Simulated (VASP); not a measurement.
# CaSe (Fm-3m) in VASP: a series of runs

Runs on CaSe. Level: PBE. Tasks: single point.

All numbers are computed with VASP 6.6.1; they aren't measurements. Logs are shortened: lines on timing, memory, paths and dates and some standing lists are left out, and cuts for length are marked.

## 1. The cell of the first run

It takes space group Fm-3m (No. 225, cubic). Conventional cell: a = 5.940 Å, b = 5.940 Å, c = 5.940 Å, α = 90.00°, β = 90.00°, γ = 90.00°. Within 3.9 Å of Ca (site symmetry m-3m) lie 6 Se at 2.97 Å. Se (site symmetry m-3m) has 6 Ca at 2.97 Å within 3.9 Å.

## 2. Single point, PBE

Contents of INCAR:

```
PREC = Accurate ; ENCUT = 500
EDIFF = 1E-6 ; ISMEAR = 0
SIGMA = 0.01 ; LREAL = F
LASPH = T ; NELM = 120
ALGO = Normal ; ISIF = 2
LWAVE = F ; LCHARG = F
GGA = PE ; NBANDS = 15
GGA_COMPAT = F
```

Contents of KPOINTS:

```
Automatic mesh
0
Gamma
  4 4 4
```

Contents of POSCAR:

```
CaSe
1.0
    0.0000000000      2.9702381052      2.9702381052
    2.9702381052      0.0000000000      2.9702381052
    2.9702381052      2.9702381052      0.0000000000
Ca Se
1 1
Direct
    0.0000000000      0.0000000000      0.0000000000
    0.5000000000      0.5000000000      0.5000000000
```

Potentials or basis: VASP PAW PBE potentials, release 64 (Ca_sv, Se).

Command:

```bash
> cat potpaw_PBE.64/Ca_sv/POTCAR potpaw_PBE.64/Se/POTCAR > POTCAR
> mpirun -np 1 vasp_std > vasp.out
```

OUTCAR:

```text
PREC = Accurate
   ENCUT = 500
   EDIFF = 1E-6
   ISMEAR = 0
   LREAL = F
   LASPH = T
   NELM = 120
   ISIF = 2
   GGA = PE

 ion  position               nearest neighbor table
   1  0.000  0.000  0.000-   2 2.97   2 2.97   2 2.97   2 2.97   2 2.97   2 2.97
   2  0.500  0.500  0.500-   1 2.97   1 2.97   1 2.97   1 2.97   1 2.97   1 2.97

  LATTYP: Found a face centered cubic cell.
 ALAT       =     5.9404762104

  Lattice vectors:

 A1 = (   0.0000000000,   2.9702381052,   2.9702381052)
 A2 = (   2.9702381052,   0.0000000000,   2.9702381052)
 A3 = (   2.9702381052,   2.9702381052,   0.0000000000)

Analysis of symmetry for initial positions (statically):
=====================================================================
 Subroutine PRICEL returns:
 Original cell was already a primitive cell.

 Routine SETGRP: Setting up the symmetry group for a
 face centered cubic supercell.

 Subroutine GETGRP returns: Found 48 space group operations
 (whereof 48 operations were pure point group operations)
 out of a pool of 48 trial point group operations.

The static configuration has the point symmetry O_h .

Analysis of symmetry for dynamics (positions and initial velocities):
=====================================================================
 Subroutine PRICEL returns:
 Original cell was already a primitive cell.

 Routine SETGRP: Setting up the symmetry group for a
 face centered cubic supercell.

 Subroutine GETGRP returns: Found 48 space group operations
 (whereof 48 operations were pure point group operations)
 out of a pool of 48 trial point group operations.

The dynamic configuration has the point symmetry O_h .

 Subroutine INISYM returns: Found 48 space group operations
 (whereof 48 operations are pure point group operations),
 and found     1 'primitive' translations

----------------------------------------------------------------------------------------

                                     Primitive cell

  volume of cell :      52.4087

  direct lattice vectors                    reciprocal lattice vectors
     0.000000000  2.970238105  2.970238105    -0.168336673  0.168336673  0.168336673
     2.970238105  0.000000000  2.970238105     0.168336673 -0.168336673  0.168336673
     2.970238105  2.970238105  0.000000000     0.168336673  0.168336673 -0.168336673

  length of vectors
     4.200551012  4.200551012  4.200551012     0.291567670  0.291567670  0.291567670
[... 72 lines left out ...]
   POTIM  = 0.5000    time-step for ionic-motion
   TEBEG  =    0.0;   TEEND  =   0.0 temperature during run
   PSTRESS=    0.0 pullay stress
   NELECT =      16.0000    total number of electrons
   NUPDOWN=      -1.0000    fix difference up-down
   EMIN   =  10.00;   EMAX   =-10.00  energy-range for DOS
   EFERMI =   0.00;   METHOD = LEGACY
   ISMEAR =     0;   SIGMA  =   0.01  broadening in eV -4-tet -1-fermi 0-gaus
   EFERMI_NEDOS =   21; number of points for ismear=-14 and -15
   IALGO  =     38    algorithm
   IMIX   =      4    mixing-type and parameters
     AMIX     =   0.40;   BMIX     =  1.00
     AMIX_MAG =   1.60;   BMIX_MAG =  1.00
  volume/ion in A,a.u.               =      26.20       176.84
  Fermi-wavevector in a.u.,A,eV,Ry     =   1.102335  2.083111 16.533014  1.215142
  Thomas-Fermi vector in A             =   2.238776
   LORBIT       =      0    0 simple, 1 ext, 2 COOP (PROOUT), +10 PAW based schemes
   GGA     = PE    functional components
   LHFCALC =     F    Hartree Fock is set to
   AEXX    =    0.0000 exact exchange contribution
   IVDW    =     0    specifies the selected vdW correction
   LEPSILON=     F    determine dielectric tensor
   LRPA    =     F    only Hartree local field effects (RPA)
 non-spin polarized calculation
 Gauss-broadening in eV      SIGMA  =   0.01
  energy-cutoff  :      500.00
  volume of cell :       52.41
 maximum number of plane-waves:      1363
 NGX is ok and might be reduce to    32

 number of electron      15.9999996 magnetization

 Free energy of the ion-electron system (eV)
  ---------------------------------------------------
  ext. energy  EPLUGINS =         0.00000000
  ---------------------------------------------------
  free energy    TOTEN  =        -9.46870501 eV

  energy without entropy =       -9.46870501  energy(sigma->0) =       -9.46870501

 E-fermi :   2.5222     XC(G=0):  -9.0973

 val. band max:        2.3707484640   @ k =   0.0000   0.0000   0.0000
 cond. band min:       4.4148357931   @ k =   0.5000   0.5000   0.0000
 fundamental gap:      2.0440873291
 Fermi energy:         2.5222482357

 k-point     1 :       0.0000    0.0000    0.0000
  band No.  band energies     occupation
      1     -37.4335      2.00000
      2     -18.4249      2.00000
      3     -18.4249      2.00000
      4     -18.4249      2.00000
      5      -9.3820      2.00000
      6       2.3707      2.00000
      7       2.3707      2.00000
      8       2.3707      2.00000
      9       5.6397      0.00000
     10       6.0692      0.00000
     11       6.0692      0.00000
     12       6.0692      0.00000
     13       6.6245      0.00000
     14       6.6245      0.00000
[... 113 lines left out ...]
      2     -18.4794      2.00000
      3     -18.4794      2.00000
      4     -18.4622      2.00000
      5      -8.7310      2.00000
      6       0.4154      2.00000
      7       0.4154      2.00000
      8       0.7206      2.00000
      9       6.7510      0.00000
     10       6.7510      0.00000
     11       7.5671      0.00000
     12       8.0470      0.00000
     13       8.3616      0.00000
     14      10.8821      0.00000
     15      11.2846      0.00000

------------------------ aborting loop because EDIFF is reached ----------------------------------------

  FORCE on cell =-STRESS in cart. coord.  units (eV):
  Direction    XX          YY          ZZ          XY          YZ          ZX
  --------------------------------------------------------------------------------------
  -------------------------------------------------------------------------------------
  Total        0.2328626      0.2328626      0.2328626     -0.0000000     -0.0000000      0.0000000
  in kB        7.1187957      7.1187957      7.1187957     -0.0000000     -0.0000000      0.0000000
  external PRESSURE =       7.1187957 kB  Pullay stress =       0.0000000 kB

 VOLUME and BASIS-vectors are now :
 -----------------------------------------------------------------------------
  energy-cutoff  :      500.00
  volume of cell :       52.41
      direct lattice vectors                 reciprocal lattice vectors
     0.000000000  2.970238105  2.970238105    -0.168336673  0.168336673  0.168336673
     2.970238105  0.000000000  2.970238105     0.168336673 -0.168336673  0.168336673
     2.970238105  2.970238105  0.000000000     0.168336673  0.168336673 -0.168336673

 POSITION                                       TOTAL-FORCE (eV/Angst)
 -----------------------------------------------------------------------------------
      0.00000      0.00000      0.00000         0.000000     -0.000000      0.000000
      2.97024      2.97024      2.97024        -0.000000      0.000000     -0.000000
 -----------------------------------------------------------------------------------
    total drift:                                0.000000     -0.000000     -0.000000

  FREE ENERGIE OF THE ION-ELECTRON SYSTEM (eV)
  ---------------------------------------------------
  free  energy   TOTEN  =        -9.4687050103 eV

  energy  without entropy=       -9.4687050103  energy(sigma->0) =       -9.46870501
```

OSZICAR:

```text
N       E                     dE             d eps       ncg     rms          rms(c)
DAV:   1     0.995255158409E+02    0.99526E+02   -0.70128E+03   240   0.940E+02
DAV:   2    -0.559915061166E+01   -0.10512E+03   -0.10037E+03   317   0.235E+02
DAV:   3    -0.942387508215E+01   -0.38247E+01   -0.38034E+01   289   0.433E+01
DAV:   4    -0.961528306059E+01   -0.19141E+00   -0.19131E+00   361   0.755E+00
DAV:   5    -0.961618907092E+01   -0.90601E-03   -0.90596E-03   296   0.630E-01    0.427E+00
DAV:   6    -0.947184997860E+01    0.14434E+00   -0.19566E-01   275   0.230E+00    0.254E+00
DAV:   7    -0.946434107060E+01    0.75089E-02   -0.10316E-01   312   0.200E+00    0.817E-01
DAV:   8    -0.946844187577E+01   -0.41008E-02   -0.11741E-02   247   0.831E-01    0.109E-01
DAV:   9    -0.946857129123E+01   -0.12942E-03   -0.62780E-04   310   0.249E-01    0.481E-02
DAV:  10    -0.946868588801E+01   -0.11460E-03   -0.14298E-04   268   0.736E-02    0.169E-02
DAV:  11    -0.946870671113E+01   -0.20823E-04   -0.54459E-05   261   0.651E-02    0.903E-03
DAV:  12    -0.946870551979E+01    0.11913E-05   -0.26188E-06   283   0.130E-02    0.465E-03
DAV:  13    -0.946870501034E+01    0.50945E-06   -0.10306E-06   177   0.640E-03
   1 F= -.94687050E+01 E0= -.94687050E+01  d E =-.552353-103
```

stdout:

```text
POSCAR found type information on POSCAR CaSe
 POSCAR found :  2 types and       2 ions
 scaLAPACK will be used
 LDA part: xc-table for (Slater+PW92), standard interpolation
 POSCAR, INCAR and KPOINTS ok, starting setup
 FFT: planning ... GRIDC
 FFT: planning ... GRID_SOFT
 FFT: planning ... GRID
 WAVECAR not read
 entering main loop
```

Run time: 7 s. Hardware: 1 thread of Intel Xeon Platinum 8259CL at 2.50GHz (Skylake/Cascade Lake), shared host; peak memory 0.17 GiB.

What came out:

```
Free energy            : -9.4687 eV
Pressure               : 0.7 GPa
Band gap on the k mesh : 2.04 eV (least direct gap 2.97 eV)
```

Levels at points of the mesh, in eV from the valence-band top:
| k point | band 4 | band 5 | band 6 | band 7 | band 8 | band 9 | band 10 | band 11 | band 12 | band 13 |
| --- | --- | --- | --- | --- | --- | --- | --- | --- | --- | --- |
| (0.00, 0.00, 0.00) | -20.80 | -11.75 | 0.00 | 0.00 | 0.00 | 3.27 | 3.70 | 3.70 | 3.70 | 4.25 |
| (0.50, 0.00, 0.00) | -20.80 | -11.08 | -3.24 | -1.17 | -1.17 | 4.49 | 5.43 | 5.46 | 5.46 | 7.43 |
| (0.50, 0.50, 0.00) | -20.83 | -11.19 | -2.49 | -0.92 | -0.92 | 2.04 | 4.99 | 5.01 | 5.96 | 5.99 |

Caveat: the k points lie up to 0.46 Å⁻¹ apart.

## 3. Single point, PBE

Contents of INCAR:

```
SYSTEM = CaSe
PREC = Accurate ; ENCUT = 500
EDIFF = 1E-6 ; ISMEAR = 0
SIGMA = 0.01 ; LREAL = .False.
LASPH = .True. ; NELM = 120
ALGO = Normal ; ISIF = 2
LWAVE = .False. ; LCHARG = .False.
GGA = PE ; NBANDS = 15
GGA_COMPAT = .False.
```

Contents of KPOINTS:

```
Automatic mesh
0
Gamma
  4 4 4
  0 0 0
```

POSCAR is that of step 2.

Potentials or basis: VASP PAW PBE potentials, release 64 (Ca_sv, Se).

Command:

```bash
> cat potpaw_PBE.64/Ca_sv/POTCAR potpaw_PBE.64/Se/POTCAR > POTCAR
> mpirun -np 1 vasp_std > vasp.out
```

OUTCAR:

```text
SYSTEM = CaSe
   PREC = Accurate
   ENCUT = 500
   EDIFF = 1E-6
   ISMEAR = 0
   LREAL = .False.
   LASPH = .True.
   NELM = 120
   ISIF = 2
   GGA = PE

 ion  position               nearest neighbor table
   1  0.000  0.000  0.000-   2 2.97   2 2.97   2 2.97   2 2.97   2 2.97   2 2.97
   2  0.500  0.500  0.500-   1 2.97   1 2.97   1 2.97   1 2.97   1 2.97   1 2.97

  LATTYP: Found a face centered cubic cell.
 ALAT       =     5.9404762104

  Lattice vectors:

 A1 = (   0.0000000000,   2.9702381052,   2.9702381052)
 A2 = (   2.9702381052,   0.0000000000,   2.9702381052)
[... 312 lines left out ...]

  FORCE on cell =-STRESS in cart. coord.  units (eV):
  Direction    XX          YY          ZZ          XY          YZ          ZX
  --------------------------------------------------------------------------------------
  -------------------------------------------------------------------------------------
  Total        0.2328626      0.2328626      0.2328626     -0.0000000     -0.0000000      0.0000000
  in kB        7.1187957      7.1187957      7.1187957     -0.0000000     -0.0000000      0.0000000
  external PRESSURE =       7.1187957 kB  Pullay stress =       0.0000000 kB

 VOLUME and BASIS-vectors are now :
 -----------------------------------------------------------------------------
  energy-cutoff  :      500.00
  volume of cell :       52.41
      direct lattice vectors                 reciprocal lattice vectors
     0.000000000  2.970238105  2.970238105    -0.168336673  0.168336673  0.168336673
     2.970238105  0.000000000  2.970238105     0.168336673 -0.168336673  0.168336673
     2.970238105  2.970238105  0.000000000     0.168336673  0.168336673 -0.168336673

 POSITION                                       TOTAL-FORCE (eV/Angst)
 -----------------------------------------------------------------------------------
      0.00000      0.00000      0.00000         0.000000     -0.000000      0.000000
      2.97024      2.97024      2.97024        -0.000000      0.000000     -0.000000
 -----------------------------------------------------------------------------------
    total drift:                                0.000000     -0.000000     -0.000000

  FREE ENERGIE OF THE ION-ELECTRON SYSTEM (eV)
  ---------------------------------------------------
  free  energy   TOTEN  =        -9.4687050103 eV

  energy  without entropy=       -9.4687050103  energy(sigma->0) =       -9.46870501
```

OSZICAR:

```text
N       E                     dE             d eps       ncg     rms          rms(c)
DAV:   1     0.995255158409E+02    0.99526E+02   -0.70128E+03   240   0.940E+02
DAV:   2    -0.559915061166E+01   -0.10512E+03   -0.10037E+03   317   0.235E+02
DAV:   3    -0.942387508215E+01   -0.38247E+01   -0.38034E+01   289   0.433E+01
DAV:   4    -0.961528306059E+01   -0.19141E+00   -0.19131E+00   361   0.755E+00
DAV:   5    -0.961618907092E+01   -0.90601E-03   -0.90596E-03   296   0.630E-01    0.427E+00
DAV:   6    -0.947184997860E+01    0.14434E+00   -0.19566E-01   275   0.230E+00    0.254E+00
DAV:   7    -0.946434107060E+01    0.75089E-02   -0.10316E-01   312   0.200E+00    0.817E-01
DAV:   8    -0.946844187577E+01   -0.41008E-02   -0.11741E-02   247   0.831E-01    0.109E-01
DAV:   9    -0.946857129123E+01   -0.12942E-03   -0.62780E-04   310   0.249E-01    0.481E-02
DAV:  10    -0.946868588801E+01   -0.11460E-03   -0.14298E-04   268   0.736E-02    0.169E-02
DAV:  11    -0.946870671113E+01   -0.20823E-04   -0.54459E-05   261   0.651E-02    0.903E-03
DAV:  12    -0.946870551979E+01    0.11913E-05   -0.26188E-06   283   0.130E-02    0.465E-03
DAV:  13    -0.946870501034E+01    0.50945E-06   -0.10306E-06   177   0.640E-03
   1 F= -.94687050E+01 E0= -.94687050E+01  d E =-.552353-103
```

It took 7.2 s on 1 thread of Intel Xeon Platinum 8259CL at 2.50GHz (Skylake/Cascade Lake), shared host; peak memory 0.17 GiB.

What came out:

```
Free energy            : -9.4687 eV
Pressure               : 0.7 GPa
Band gap on the k mesh : 2.04 eV (least direct gap 2.97 eV)
```

Caveat: the k points lie up to 0.46 Å⁻¹ apart. A k mesh can miss the band edges.
